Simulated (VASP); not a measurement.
# Al2O3 (Cmc2_1) in VASP: notebook

Al2O3 is run at these levels: RPBE+D3(BJ), PBE; tasks: single point.

Program: VASP 6.6.1. These are calculated values, not measurements. Logs are shortened: lines on timing, memory, paths and dates and some standing lists are left out, and cuts for length are marked.

**1. The cell of the first run**

It takes space group Cmc2_1 (No. 36, orthorhombic). The conventional cell has a = 9.608 Å, b = 5.406 Å, c = 4.820 Å, α = 90.00°, β = 90.00°, γ = 90.00°. Al (site symmetry 1) has 4 O at 1.69 to 1.79 Å within 2.3 Å. O (site symmetry m) has 2 Al at 1.69 Å within 2.3 Å. Within 2.4 Å of O (site symmetry 1) lie 3 Al at 1.78 to 1.79 Å.

**2. Single point, RPBE+D3(BJ)**

Contents of INCAR:

```
PREC = Accurate ; ENCUT = 600
EDIFF = 1E-6 ; ISMEAR = -1
SIGMA = 0.05 ; LREAL = F
LASPH = T ; NELM = 120
ALGO = Normal ; ISIF = 2
LWAVE = F ; LCHARG = F
GGA = RP ; IVDW = 12
NBANDS = 35 ; GGA_COMPAT = F
```

Contents of KPOINTS:

```
Automatic mesh
0
Gamma
  6 6 6
```

Contents of POSCAR:

```
Al2O3
1.0
    4.8042309751     -2.7028134020      0.0000000000
    4.8042309751      2.7028134020      0.0000000000
    0.0000000000      0.0000000000      4.8196228524
Al O
4 6
Direct
   -0.0015001654      0.3298289162      0.9296738669
    0.6701710838      1.0015001654      0.9296738669
    0.3298289162     -0.0015001654      0.4296738669
    1.0015001654      0.6701710838      0.4296738669
    0.2459139299      0.7540860701      0.5199653060
    0.0813581343      0.3385937352      0.5742134801
    0.6614062648      0.9186418657      0.5742134801
    0.3385937352      0.0813581343      0.0742134801
    0.9186418657      0.6614062648      0.0742134801
    0.7540860701      0.2459139299      1.0199653060
```

Potentials or basis: VASP PAW PBE potentials, release 64 (Al, O).

Run with:

```sh
> cat potpaw_PBE.64/Al/POTCAR potpaw_PBE.64/O/POTCAR > POTCAR
> mpirun -np 1 vasp_std > vasp.out
```

OUTCAR:

```text
PREC = Accurate
   ENCUT = 600
   EDIFF = 1E-6
   ISMEAR = -1
   LREAL = F
   LASPH = T
   NELM = 120
   ISIF = 2
   GGA = RP
   IVDW = 12
 IVDW          = 12

 ion  position               nearest neighbor table
   1  0.998  0.330  0.930-  10 1.69   6 1.78   9 1.78   8 1.79   3 3.00   3 3.00   4 3.06   4 3.06
                             2 3.15   2 3.17   2 3.17
   2  0.670  0.002  0.930-  10 1.69   7 1.78   8 1.78   9 1.79   4 3.00   4 3.00   3 3.06   3 3.06
                             1 3.15   1 3.17   1 3.17
   3  0.330  0.998  0.430-   5 1.69   8 1.78   7 1.78   6 1.79   1 3.00   1 3.00   2 3.06   2 3.06
                             4 3.15   4 3.17   4 3.17
   4  0.002  0.670  0.430-   5 1.69   9 1.78   6 1.78   7 1.79   2 3.00   2 3.00   1 3.06   1 3.06
                             3 3.15   3 3.17   3 3.17
   5  0.246  0.754  0.520-   3 1.69   4 1.69
   6  0.081  0.339  0.574-   1 1.78   4 1.78   3 1.79
   7  0.661  0.919  0.574-   2 1.78   3 1.78   4 1.79
   8  0.339  0.081  0.074-   3 1.78   2 1.78   1 1.79
   9  0.919  0.661  0.074-   4 1.78   1 1.78   2 1.79
  10  0.754  0.246  0.020-   1 1.69   2 1.69

  LATTYP: Found a base centered orthorhombic cell.
 ALAT       =     5.4056268040
 B/A-ratio  =     1.7774926569
 C/A-ratio  =     0.8915937091

  Lattice vectors:

 A1 = (  -4.8042309751,  -2.7028134020,   0.0000000000)
 A2 = (   4.8042309751,  -2.7028134020,   0.0000000000)
 A3 = (   0.0000000000,   0.0000000000,   4.8196228524)

Analysis of symmetry for initial positions (statically):
=====================================================================
 Subroutine PRICEL returns:
 Original cell was already a primitive cell.

 Routine SETGRP: Setting up the symmetry group for a
 base centered orthorhombic supercell.

 Subroutine GETGRP returns: Found  4 space group operations
 (whereof  2 operations were pure point group operations)
 out of a pool of  8 trial point group operations.

The static configuration has the point symmetry C_1h.
 The point group associated with its full space group is C_2v.

Analysis of symmetry for dynamics (positions and initial velocities):
=====================================================================
 Subroutine PRICEL returns:
 Original cell was already a primitive cell.

 Routine SETGRP: Setting up the symmetry group for a
 base centered orthorhombic supercell.

 Subroutine GETGRP returns: Found  4 space group operations
[... 120 lines left out ...]
   EDIFF  = 0.1E-05   stopping-criterion for ELM
   LREAL  =      F    real-space projection
[... 7 lines left out ...]
   TEBEG  =    0.0;   TEEND  =   0.0 temperature during run
   PSTRESS=    0.0 pullay stress
   NELECT =      48.0000    total number of electrons
   NUPDOWN=      -1.0000    fix difference up-down
   EMIN   =  10.00;   EMAX   =-10.00  energy-range for DOS
   EFERMI =   0.00;   METHOD = LEGACY
   ISMEAR =    -1;   SIGMA  =   0.05  broadening in eV -4-tet -1-fermi 0-gaus
   EFERMI_NEDOS =   21; number of points for ismear=-14 and -15
   IALGO  =     38    algorithm
   IMIX   =      4    mixing-type and parameters
     AMIX     =   0.40;   BMIX     =  1.00
     AMIX_MAG =   1.60;   BMIX_MAG =  1.00
  volume/ion in A,a.u.               =      12.52        84.47
  Fermi-wavevector in a.u.,A,eV,Ry     =   1.189399  2.247638 19.247754  1.414670
  Thomas-Fermi vector in A             =   2.325507
   LORBIT       =      0    0 simple, 1 ext, 2 COOP (PROOUT), +10 PAW based schemes
   GGA     = RP    functional components
   LHFCALC =     F    Hartree Fock is set to
   AEXX    =    0.0000 exact exchange contribution
   IVDW    =    12    specifies the selected vdW correction
   LEPSILON=     F    determine dielectric tensor
   LRPA    =     F    only Hartree local field effects (RPA)
 non-spin polarized calculation
  energy-cutoff  :      600.00
  volume of cell :      125.17
 maximum number of plane-waves:      4202
 NGX is ok and might be reduce to    48
   NGX = 23   NGY = 23   NGZ = 19

 number of electron      48.0000004 magnetization

 Free energy of the ion-electron system (eV)
  ---------------------------------------------------
  ext. energy  EPLUGINS =         0.00000000
  ---------------------------------------------------
  free energy    TOTEN  =       -70.86874471 eV

  energy without entropy =      -70.86874471  energy(sigma->0) =      -70.86874471

 E-fermi :   3.3686     XC(G=0):  -9.0040

 val. band max:        2.1703528695   @ k =   0.0000   0.0000   0.0000
 cond. band min:       6.8050282226   @ k =   0.0000   0.0000   0.0000
 fundamental gap:      4.6346753530
 Fermi energy:         3.3686361845

 k-point     1 :       0.0000    0.0000    0.0000
  band No.  band energies     occupation
      1     -16.5693      2.00000
      2     -15.3953      2.00000
      3     -15.3441      2.00000
      4     -15.2867      2.00000
      5     -13.6913      2.00000
      6     -13.6645      2.00000
[... 901 lines left out ...]
     34      13.7228      0.00000
     35      14.3260      0.00000

 [... further k-points ...]

------------------------ aborting loop because EDIFF is reached ----------------------------------------

 Edisp (eV)   -6.22426

 E8    (eV) :    -3.5768

  FORCE on cell =-STRESS in cart. coord.  units (eV):
  Direction    XX          YY          ZZ          XY          YZ          ZX
  --------------------------------------------------------------------------------------
  -------------------------------------------------------------------------------------
  Total      -0.49744    -0.57990    -0.61084     0.00000     0.00000     0.00000
  in kB      -6.36755    -7.42303    -7.81909     0.00000     0.00000     0.00000
  external pressure =       -7.20 kB  Pullay stress =        0.00 kB

 VOLUME and BASIS-vectors are now :
 -----------------------------------------------------------------------------
  energy-cutoff  :      600.00
  volume of cell :      125.17
      direct lattice vectors                 reciprocal lattice vectors
     4.804230975 -2.702813402  0.000000000     0.104074929 -0.184992423  0.000000000
     4.804230975  2.702813402  0.000000000     0.104074929  0.184992423  0.000000000
     0.000000000  0.000000000  4.819622852     0.000000000  0.000000000  0.207485115

 POSITION                                       TOTAL-FORCE (eV/Angst)
 -----------------------------------------------------------------------------------
      6.38160     -1.80729      4.48068         0.021767     -0.002461      0.002630
      3.22686     -1.80729      4.48068        -0.021767     -0.002461      0.002630
      6.38160      1.80729      2.07087         0.021767      0.002461      0.002630
      3.22686      1.80729      2.07087        -0.021767      0.002461      0.002630
      4.80423      1.37349      2.50604        -0.000000      0.015074     -0.019975
      2.01755      0.69526      2.76749         0.010680     -0.005185      0.007358
      7.59092      0.69526      2.76749        -0.010680     -0.005185      0.007358
      2.01755     -0.69526      0.35768         0.010680      0.005185      0.007358
      7.59092     -0.69526      0.35768        -0.010680      0.005185      0.007358
      4.80423     -1.37349      0.09623        -0.000000     -0.015074     -0.019975
 -----------------------------------------------------------------------------------
    total drift:                               -0.000000      0.000000     -0.000168

  FREE ENERGIE OF THE ION-ELECTRON SYSTEM (eV)
  ---------------------------------------------------
  free  energy   TOTEN  =       -77.0930018947 eV

  energy  without entropy=      -77.0930018947  energy(sigma->0) =      -77.09300189
```

stdout:

```text
POSCAR found type information on POSCAR AlO
 POSCAR found :  2 types and      10 ions
 scaLAPACK will be used
 -----------------------------------------------------------------------------
|                                                                             |
|                                                                             |
|     You enforced a specific xc type in the INCAR file but a different       |
|     I HOPE YOU KNOW WHAT YOU ARE DOING!                                     |
|                                                                             |
 -----------------------------------------------------------------------------

 LDA part: xc-table for (Slater+PW92), standard interpolation
 POSCAR, INCAR and KPOINTS ok, starting setup
 FFT: planning ... GRIDC
 FFT: planning ... GRID_SOFT
 FFT: planning ... GRID
 WAVECAR not read
 entering main loop
```

Run time: 3.9 min. Hardware: 1 thread of Oxide Virtual Turin-like, shared host; peak memory 0.38 GiB.

What came out:

```
Free energy                : -77.0930 eV
Pressure                   : -0.7 GPa
Largest force              : 0.025 eV/Å
Band gap on the k mesh     : 4.63 eV
Dispersion energy per atom : -0.622 eV
```

Forces in eV/Å, atoms in the order of the input:
```
Al   0.022 -0.002  0.003
Al  -0.022 -0.002  0.003
Al   0.022  0.002  0.003
Al  -0.022  0.002  0.003
O    0.000  0.015 -0.020
O    0.011 -0.005  0.007
O   -0.011 -0.005  0.007
O    0.011  0.005  0.007
O   -0.011  0.005  0.007
O    0.000 -0.015 -0.020
```

Levels at points of the mesh, in eV from the valence-band top:
| k point | band 20 | band 21 | band 22 | band 23 | band 24 | band 25 | band 26 | band 27 | band 28 | band 29 |
| --- | --- | --- | --- | --- | --- | --- | --- | --- | --- | --- |
| (0.00, 0.00, 0.00) | -1.29 | -0.81 | -0.44 | -0.24 | 0.00 | 4.63 | 8.86 | 9.14 | 9.60 | 9.75 |
| (0.50, 0.00, 0.00) | -1.52 | -0.67 | -0.45 | -0.25 | -0.23 | 6.85 | 7.41 | 8.99 | 9.35 | 9.82 |
| (0.50, 0.50, 0.00) | -1.05 | -0.92 | -0.78 | -0.21 | -0.15 | 6.64 | 7.46 | 9.06 | 9.41 | 9.60 |
| (0.00, 0.00, 0.50) | -1.50 | -0.47 | -0.47 | -0.14 | -0.14 | 7.10 | 7.10 | 8.66 | 8.66 | 9.56 |
| (0.50, 0.00, 0.50) | -1.91 | -0.45 | -0.45 | -0.11 | -0.11 | 7.98 | 7.98 | 8.56 | 8.56 | 8.72 |
| (0.50, 0.50, 0.50) | -1.31 | -0.67 | -0.67 | -0.31 | -0.31 | 8.17 | 8.17 | 8.44 | 8.44 | 8.74 |

Caveat: the PAW data sets were made with another functional, which shifts forces and pressure a little. A k mesh can miss the band edges.

**3. Single point, PBE**

This run uses another cell than the first one, of 13.11 Å³/atom.

Contents of INCAR:

```
SYSTEM = Al2O3
PREC = Accurate
ENCUT = 600
EDIFF = 1E-6
ISMEAR = -1
SIGMA = 0.05
LREAL = .FALSE.
LASPH = .TRUE.
NELM = 120
ALGO = Normal
ISIF = 2
LWAVE = .FALSE.
LCHARG = .TRUE.
GGA = PE
LELF = .TRUE.
LVHAR = .TRUE.
NBANDS = 35
GGA_COMPAT = .FALSE.
```

Contents of KPOINTS:

```
regular mesh
0
G
  6 6 6
  0 0 0
```

Contents of POSCAR:

```
Al2O3
1.0
    4.8355584300     -2.7521685300      0.0000000000
    4.8355584300      2.7521685300      0.0000000000
    0.0000000000      0.0000000000      4.9245329300
Al O
4 6
Direct
    0.0076710200      0.3286367800      0.9317722300
    0.6713632200      0.9923289800      0.9317722300
    0.3286367800      0.0076710200      0.4317722300
    0.9923289800      0.6713632200      0.4317722300
    0.2191017900      0.7808982100      0.4891512000
    0.1010628700      0.3411639900      0.5875221700
    0.6588360100      0.8989371300      0.5875221700
    0.3411639900      0.1010628700      0.0875221700
    0.8989371300      0.6588360100      0.0875221700
    0.7808982100      0.2191017900      0.9891512000
```

Potentials or basis: VASP PAW PBE potentials, release 64 (Al, O).

Run with:

```sh
> cat potpaw_PBE.64/Al/POTCAR potpaw_PBE.64/O/POTCAR > POTCAR
> mpirun -np 1 vasp_std > vasp.out
```

OUTCAR:

```text
SYSTEM = Al2O3
   PREC = Accurate
   ENCUT = 600
   EDIFF = 1E-6
   ISMEAR = -1
   LREAL = .FALSE.
   LASPH = .TRUE.
   NELM = 120
   ISIF = 2
   GGA = PE

 ion  position               nearest neighbor table
   1  0.008  0.329  0.932-  10 1.68   6 1.78   9 1.79   8 1.80   3 3.03   3 3.03   4 3.09   4 3.09
                             2 3.17   2 3.17   2 3.25
   2  0.671  0.992  0.932-  10 1.68   7 1.78   8 1.79   9 1.80   4 3.03   4 3.03   3 3.09   3 3.09
                             1 3.17   1 3.17   1 3.25
   3  0.329  0.008  0.432-   5 1.68   8 1.78   7 1.79   6 1.80   1 3.03   1 3.03   2 3.09   2 3.09
                             4 3.17   4 3.17   4 3.25
   4  0.992  0.671  0.432-   5 1.68   9 1.78   6 1.79   7 1.80   2 3.03   2 3.03   1 3.09   1 3.09
                             3 3.17   3 3.17   3 3.25
   5  0.219  0.781  0.489-   3 1.68   4 1.68
   6  0.101  0.341  0.588-   1 1.78   4 1.79   3 1.80
   7  0.659  0.899  0.588-   2 1.78   3 1.79   4 1.80
   8  0.341  0.101  0.088-   3 1.78   2 1.79   1 1.80
   9  0.899  0.659  0.088-   4 1.78   1 1.79   2 1.80
  10  0.781  0.219  0.989-   1 1.68   2 1.68

  LATTYP: Found a base centered orthorhombic cell.
 ALAT       =     5.5043370600
[... 215 lines left out ...]
      6     -14.0810      2.00000
[... 901 lines left out ...]
     34      13.0304      0.00000
     35      13.5297      0.00000

 [... further k-points ...]

------------------------ aborting loop because EDIFF is reached ----------------------------------------

  FORCE on cell =-STRESS in cart. coord.  units (eV):
  Direction    XX          YY          ZZ          XY          YZ          ZX
  --------------------------------------------------------------------------------------
  -------------------------------------------------------------------------------------
  Total        3.7398134      3.4475904      3.5807457      0.0000000      0.0000000      0.0000000
  in kB       45.7134306     42.1414570     43.7690745      0.0000000      0.0000000      0.0000000
  external PRESSURE =      43.8746540 kB  Pullay stress =       0.0000000 kB

 VOLUME and BASIS-vectors are now :
 -----------------------------------------------------------------------------
  energy-cutoff  :      600.00
  volume of cell :      131.07
      direct lattice vectors                 reciprocal lattice vectors
     4.835558430 -2.752168530  0.000000000     0.103400674 -0.181674921  0.000000000
     4.835558430  2.752168530  0.000000000     0.103400674  0.181674921  0.000000000
     0.000000000  0.000000000  4.924532930     0.000000000  0.000000000  0.203064943

 POSITION                                       TOTAL-FORCE (eV/Angst)
 -----------------------------------------------------------------------------------
      1.62624      0.88335      4.58854        -0.051211      0.025408     -0.024326
      8.04488      0.88335      4.58854         0.051211      0.025408     -0.024326
      1.62624     -0.88335      2.12628        -0.051211     -0.025408     -0.024326
      8.04488     -0.88335      2.12628         0.051211     -0.025408     -0.024326
      4.83556      1.54616      2.40884         0.000000     -0.142948      0.101752
      2.13841      0.66080      2.89327         0.001523      0.011145     -0.026550
      7.53270      0.66080      2.89327        -0.001523      0.011145     -0.026550
      2.13841     -0.66080      0.43101         0.001523     -0.011145     -0.026550
      7.53270     -0.66080      0.43101        -0.001523     -0.011145     -0.026550
      4.83556     -1.54616      4.87111         0.000000      0.142948      0.101752
 -----------------------------------------------------------------------------------
    total drift:                               -0.000000     -0.000000      0.002312

  FREE ENERGIE OF THE ION-ELECTRON SYSTEM (eV)
  ---------------------------------------------------
  free  energy   TOTEN  =       -74.3270476629 eV

  energy  without entropy=      -74.3270476629  energy(sigma->0) =      -74.32704766
```

stdout:

```text
POSCAR found type information on POSCAR AlO
 POSCAR found :  2 types and      10 ions
 scaLAPACK will be used
 LDA part: xc-table for (Slater+PW92), standard interpolation
 POSCAR, INCAR and KPOINTS ok, starting setup
 FFT: planning ... GRIDC
 FFT: planning ... GRID_SOFT
 FFT: planning ... GRID
 WAVECAR not read
 entering main loop
```

Wall time 3.6 min (1 thread of Oxide Virtual Turin-like, shared host); peak memory 0.38 GiB.

What came out:

* Free energy: -74.3270 eV
* Pressure: 4.4 GPa
* Largest force: 0.175 eV/Å
* Band gap on the k mesh: 4.35 eV

Forces on the atoms (eV/Å):
```
Al  -0.051  0.025 -0.024
Al   0.051  0.025 -0.024
Al  -0.051 -0.025 -0.024
Al   0.051 -0.025 -0.024
O    0.000 -0.143  0.102
O    0.002  0.011 -0.027
O   -0.002  0.011 -0.027
O    0.002 -0.011 -0.027
O   -0.002 -0.011 -0.027
O    0.000  0.143  0.102
```

Stress tensor (GPa, compression positive):
```
4.57 0.00 0.00
0.00 4.21 0.00
0.00 0.00 4.38
```

Caveat: the cell stands under pressure. A k mesh can miss the band edges.

[end of part 1 of 2]
